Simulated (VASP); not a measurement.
# Hf (I4/mmm) in VASP: single point with PBE

Aim: the single point of Hf with PBE.

Everything below comes from runs of VASP 6.6.1. Logs are shortened: lines on timing, memory, paths and dates and some standing lists are left out, and cuts for length are marked.

**1. The cell of the first run**

The structure is tetragonal, space group I4/mmm (No. 139). Conventional cell: a = 3.620 Å, b = 3.620 Å, c = 3.405 Å, α = 90.00°, β = 90.00°, γ = 90.00°. Hf (site symmetry 4/mmm) has 14 Hf at 3.07 to 3.62 Å within 4.0 Å.

**2. Single point, PBE (z stretched by -4 % at fixed volume)**

INCAR reads:

```
SYSTEM = Hf
ALGO = Normal
EDIFF = 1E-7
ENCUT = 520
GGA = PE
ISIF = 2
ISMEAR = -1
LASPH = .TRUE.
LCHARG = .FALSE.
LREAL = .FALSE.
LWAVE = .FALSE.
NBANDS = 11
NELM = 60
PREC = Accurate
SIGMA = 0.08
```

KPOINTS reads:

```
k-points
0
G
  16 16 16
  0 0 0
```

POSCAR reads:

```
Hf
1.0
   -1.8101717303      1.8101717303      1.7026548810
    1.8101717303     -1.8101717303      1.7026548810
    1.8101717303      1.8101717303     -1.7026548810
Hf
1
Direct
    0.0000000000      0.0000000000      0.0000000000
```

Potentials or basis: VASP PAW PBE potentials, release 64 (Hf_pv).

The run is started by

```console
cat potpaw_PBE.64/Hf_pv/POTCAR > POTCAR
mpirun -np 1 vasp_std > vasp.out
```

OUTCAR:

```text
SYSTEM = Hf
   EDIFF = 1E-7
   ENCUT = 520
   GGA = PE
   ISIF = 2
   ISMEAR = -1
   LASPH = .TRUE.
   LREAL = .FALSE.
   NELM = 60
   PREC = Accurate

 ion  position               nearest neighbor table
   1  0.000  0.000  0.000-

  LATTYP: Found a body centered tetragonal cell.
 ALAT       =     3.6203434606
 C/A-ratio  =     0.9406040612

  Lattice vectors:

 A1 = (  -1.8101717303,   1.8101717303,   1.7026548810)
 A2 = (   1.8101717303,  -1.8101717303,   1.7026548810)
 A3 = (   1.8101717303,   1.8101717303,  -1.7026548810)

Analysis of symmetry for initial positions (statically):
=====================================================================
 Subroutine PRICEL returns:
 Original cell was already a primitive cell.

 Routine SETGRP: Setting up the symmetry group for a
 body centered tetragonal supercell.

 Subroutine GETGRP returns: Found 16 space group operations
 (whereof 16 operations were pure point group operations)
 out of a pool of 16 trial point group operations.

The static configuration has the point symmetry D_4h.

Analysis of symmetry for dynamics (positions and initial velocities):
=====================================================================
 Subroutine PRICEL returns:
 Original cell was already a primitive cell.

 Routine SETGRP: Setting up the symmetry group for a
 body centered tetragonal supercell.

 Subroutine GETGRP returns: Found 16 space group operations
 (whereof 16 operations were pure point group operations)
 out of a pool of 16 trial point group operations.

The dynamic configuration has the point symmetry D_4h.

 Subroutine INISYM returns: Found 16 space group operations
 (whereof 16 operations are pure point group operations),
 and found     1 'primitive' translations

----------------------------------------------------------------------------------------

                                     Primitive cell

  volume of cell :      22.3165

  direct lattice vectors                    reciprocal lattice vectors
    -1.810171730  1.810171730  1.702654881     0.000000000  0.276216887  0.293659041
     1.810171730 -1.810171730  1.702654881     0.276216887  0.000000000  0.293659041
     1.810171730  1.810171730 -1.702654881     0.276216887  0.276216887  0.000000000

  length of vectors
     3.074488092  3.074488092  3.074488092     0.403151834  0.403151834  0.390629668

  position of ions in fractional coordinates (direct lattice)
     0.000000000  0.000000000  0.000000000

  ion indices of the primitive-cell ions
   primitive index   ion index
                 1           1

----------------------------------------------------------------------------------------

 KPOINTS: k-points

Automatic generation of k-mesh.
 Grid dimensions read from file:
 generate k-points for:   16   16   16

 Generating k-lattice:

  Cartesian coordinates                     Fractional coordinates (reciprocal lattice)
     0.000000000  0.017263555  0.018353690     0.062500000 -0.000000000  0.000000000
     0.017263555  0.000000000  0.018353690    -0.000000000  0.062500000  0.000000000
     0.017263555  0.017263555  0.000000000     0.000000000  0.000000000  0.062500000

  Length of vectors
     0.025196990  0.025196990  0.024414354

  Shift w.r.t. Gamma in fractional coordinates (k-lattice)
     0.000000000  0.000000000  0.000000000

 Subroutine IBZKPT returns following result:
 ===========================================

 Found    349 irreducible k-points:

 Following reciprocal coordinates:
            Coordinates               Weight
  0.000000  0.000000  0.000000      1.000000
  0.062500 -0.000000  0.000000      8.000000
  0.125000 -0.000000  0.000000      8.000000
  0.187500  0.000000  0.000000      8.000000
  0.250000 -0.000000  0.000000      8.000000
  0.312500 -0.000000  0.000000      8.000000
[... 16 lines left out ...]
 -0.125000  0.062500 -0.000000     16.000000
 -0.062500  0.062500  0.000000      4.000000
 [... further k-points ...]
   k-points           NKPTS =    349   k-points in BZ     NKDIM =    349   number of bands    NBANDS=     11
   number of dos      NEDOS =    301   number of ions     NIONS =      1
   total plane-waves  NPLWV =  13824
   dimension x,y,z NGX =    24 NGY =   24 NGZ =   24
   dimension x,y,z NGXF=    48 NGYF=   48 NGZF=   48
   ions per type =               1
   NGX,Y,Z   is equivalent  to a cutoff of  12.98, 12.98, 12.98 a.u.
   NGXF,Y,Z  is equivalent  to a cutoff of  25.95, 25.95, 25.95 a.u.
 SYSTEM =  Hf
   PREC   = accura    normal or accurate (medium, high low for compatibility)
   ISTART =      0    job   : 0-new  1-cont  2-samecut
   ICHARG =      2    charge: 1-file 2-atom 10-const
   ISPIN  =      1    spin polarized calculation?
   LNONCOLLINEAR =      F non collinear calculations
   LSORBIT =      F    spin-orbit coupling
   LASPH  =      T    aspherical Exc in radial PAW
   ENCUT  =  520.0 eV  38.22 Ry    6.18 a.u.   5.72  5.72  5.72*2*pi/ulx,y,z
   NELM   =     60;   NELMIN=  2; NELMDL= -5     # of ELM steps
   EDIFF  = 0.1E-06   stopping-criterion for ELM
   LREAL  =      F    real-space projection
   EDIFFG = 0.1E-05   stopping-criterion for IOM
   NSW    =      0    number of steps for IOM
   IBRION =     -1    ionic relax: 0-MD 1-quasi-New 2-CG
   NFREE  =      0    steps in history (QN), initial steepest desc. (CG)
   ISIF   =      2    stress and relaxation
   ISYM   =      2    0-nonsym 1-usesym 2-fastsym
   POTIM  = 0.5000    time-step for ionic-motion
   TEBEG  =    0.0;   TEEND  =   0.0 temperature during run
   PSTRESS=    0.0 pullay stress
   NELECT =      10.0000    total number of electrons
   NUPDOWN=      -1.0000    fix difference up-down
   EMIN   =  10.00;   EMAX   =-10.00  energy-range for DOS
   EFERMI =   0.00;   METHOD = LEGACY
   ISMEAR =    -1;   SIGMA  =   0.08  broadening in eV -4-tet -1-fermi 0-gaus
   EFERMI_NEDOS =   21; number of points for ismear=-14 and -15
   IALGO  =     38    algorithm
   IMIX   =      4    mixing-type and parameters
     AMIX     =   0.40;   BMIX     =  1.00
     AMIX_MAG =   1.60;   BMIX_MAG =  1.00
  volume/ion in A,a.u.               =      22.32       150.60
  Fermi-wavevector in a.u.,A,eV,Ry     =   1.252755  2.367363 21.352913  1.569395
  Thomas-Fermi vector in A             =   2.386640
   LORBIT       =      0    0 simple, 1 ext, 2 COOP (PROOUT), +10 PAW based schemes
   GGA     = PE    functional components
   LHFCALC =     F    Hartree Fock is set to
   AEXX    =    0.0000 exact exchange contribution
   IVDW    =     0    specifies the selected vdW correction
   LEPSILON=     F    determine dielectric tensor
   LRPA    =     F    only Hartree local field effects (RPA)
 non-spin polarized calculation
  energy-cutoff  :      520.00
  volume of cell :       22.32
 maximum number of plane-waves:       619
   NGX = 11   NGY = 11   NGZ = 11

 number of electron      10.0000000 magnetization

 number of electron       9.9999999 magnetization

 Free energy of the ion-electron system (eV)
  ---------------------------------------------------
  ext. energy  EPLUGINS =         0.00000000
  ---------------------------------------------------
  free energy    TOTEN  =        -9.77220682 eV

  energy without entropy =       -9.73162199  energy(sigma->0) =       -9.75191441

 E-fermi :   4.6074     XC(G=0): -11.2946

 val. band max:        4.6055653665   @ k =   0.1875   0.1875   0.0000
 cond. band min:       4.6147050551   @ k =   0.3750   0.1875   0.1250
 fundamental gap:      0.0091396886
 Fermi energy:         4.6073801774

 k-point     1 :       0.0000    0.0000    0.0000
  band No.  band energies     occupation
      1     -25.2379      2.00000
      2     -25.2379      2.00000
      3     -25.2309      2.00000
      4      -2.4525      2.00000
      5       5.6833      0.00000
      6       6.3897      0.00000
      7       6.3897      0.00000
      8       8.3908      0.00000
      9       9.3664      0.00000
     10      17.5861      0.00000
     11      17.5861      0.00000

 k-point     2 :       0.0625   -0.0000    0.0000
  band No.  band energies     occupation
      1     -25.2682      2.00000
      2     -25.2487      2.00000
      3     -25.2352      2.00000
      4      -2.3038      2.00000
      5       5.6929      0.00000
      6       6.3350      0.00000
      7       6.4098      0.00000
      8       8.3722      0.00000
      9       9.2251      0.00000
     10      17.8693      0.00000
     11      17.8746      0.00000

 k-point     3 :       0.1250   -0.0000    0.0000
  band No.  band energies     occupation
      1     -25.3627      2.00000
      2     -25.2795      2.00000
      3     -25.2381      2.00000
      4      -1.8732      2.00000
      5       5.5464      0.00002
      6       6.1156      0.00000
      7       6.6785      0.00000
      8       8.3528      0.00000
      9       8.9883      0.00000
     10      17.8608      0.00000
     11      18.4146      0.00000

 k-point     4 :       0.1875    0.0000    0.0000
  band No.  band energies     occupation
      1     -25.5015      2.00000
      2     -25.3252      2.00000
      3     -25.2422      2.00000
      4      -1.2094      2.00000
      5       5.1978      0.00125
      6       5.6928      0.00000
      7       7.3127      0.00000
      8       8.4408      0.00000
      9       8.8867      0.00000
     10      17.8588      0.00000
     11      18.5761      0.00000

 k-point     5 :       0.2500   -0.0000    0.0000
  band No.  band energies     occupation
      1     -25.6608      2.00000
      2     -25.3785      2.00000
      3     -25.2469      2.00000
      4      -0.4060      2.00000
      5       4.7916      0.18177
      6       5.2258      0.00088
      7       8.2267      0.00000
      8       8.6484      0.00000
      9       8.9708      0.00000
     10      17.8302      0.00000
     11      17.9283      0.00000
[... 211 lines left out ...]
 k-point    21 :      -0.2500    0.0625    0.0000
  band No.  band energies     occupation
      1     -25.5894      2.00000
      2     -25.3496      2.00000
      3     -25.2519      2.00000
      4      -0.7501      2.00000
      5       4.9722      0.02070
      6       5.4035      0.00010
      7       7.8768      0.00000
      8       8.2811      0.00000
      9       9.1568      0.00000
     10      17.8526      0.00000
     11      18.3128      0.00000

 k-point    22 :      -0.1875    0.0625   -0.0000
  band No.  band energies     occupation
      1     -25.4460      2.00000
      2     -25.2961      2.00000
      3     -25.2471      2.00000
      4      -1.4900      2.00000
      5       5.3446      0.00020
      6       5.8690      0.00000
      7       7.1605      0.00000
      8       8.0598      0.00000
      9       9.1639      0.00000
     10      17.8595      0.00000
     11      18.6477      0.00000

 k-point    23 :      -0.1250    0.0625   -0.0000
  band No.  band energies     occupation
      1     -25.3339      2.00000
      2     -25.2565      2.00000
      3     -25.2425      2.00000
      4      -2.0326      2.00000
      5       5.5957      0.00001
      6       6.1683      0.00000
      7       6.7192      0.00000
      8       8.0966      0.00000
      9       9.2473      0.00000
     10      17.8613      0.00000
     11      18.0862      0.00000

 k-point    24 :      -0.0625    0.0625    0.0000
  band No.  band energies     occupation
      1     -25.2716      2.00000
      2     -25.2402      2.00000
      3     -25.2372      2.00000
      4      -2.3135      2.00000
      5       5.6645      0.00000
      6       6.3016      0.00000
      7       6.5274      0.00000
      8       8.2355      0.00000
      9       9.3400      0.00000
     10      17.7328      0.00000
     11      17.8629      0.00000

 [... further k-points ...]
[... 5 lines left out ...]
  --------------------------------------------------------------------------------------
  -------------------------------------------------------------------------------------
  Total        0.1219554      0.1219554     -0.3235958      0.0000000      0.0000000      0.0000000
  in kB        8.7555885      8.7555885    -23.2320368      0.0000000      0.0000000      0.0000000
  external PRESSURE =      -1.9069533 kB  Pullay stress =       0.0000000 kB

 VOLUME and BASIS-vectors are now :
 -----------------------------------------------------------------------------
  energy-cutoff  :      520.00
  volume of cell :       22.32
      direct lattice vectors                 reciprocal lattice vectors
    -1.810171730  1.810171730  1.702654881     0.000000000  0.276216887  0.293659041
     1.810171730 -1.810171730  1.702654881     0.276216887  0.000000000  0.293659041
     1.810171730  1.810171730 -1.702654881     0.276216887  0.276216887  0.000000000

 POSITION                                       TOTAL-FORCE (eV/Angst)
 -----------------------------------------------------------------------------------
      0.00000      0.00000      0.00000        -0.000000     -0.000000     -0.000000
 -----------------------------------------------------------------------------------
    total drift:                               -0.000000      0.000000      0.000000

  FREE ENERGIE OF THE ION-ELECTRON SYSTEM (eV)
  ---------------------------------------------------
  free  energy   TOTEN  =        -9.7722068226 eV

  energy  without entropy=       -9.7316219895  energy(sigma->0) =       -9.75191441
```

Wall time 78 s (1 thread of Intel Xeon 6975P-C, shared host); peak memory 0.21 GiB.

What came out:

- Free energy: -9.7722 eV
- Pressure: -0.2 GPa
- Band gap on the k mesh: zero (band 5 reaches 5.99 eV, above the bottom of band 6 at 3.85 eV)

Stress tensor (GPa, compression positive):
```
 0.88  0.00  0.00
 0.00  0.88  0.00
 0.00  0.00 -2.32
```

Caveat: spin-orbit coupling is left out, which moves the levels of the heavy elements.
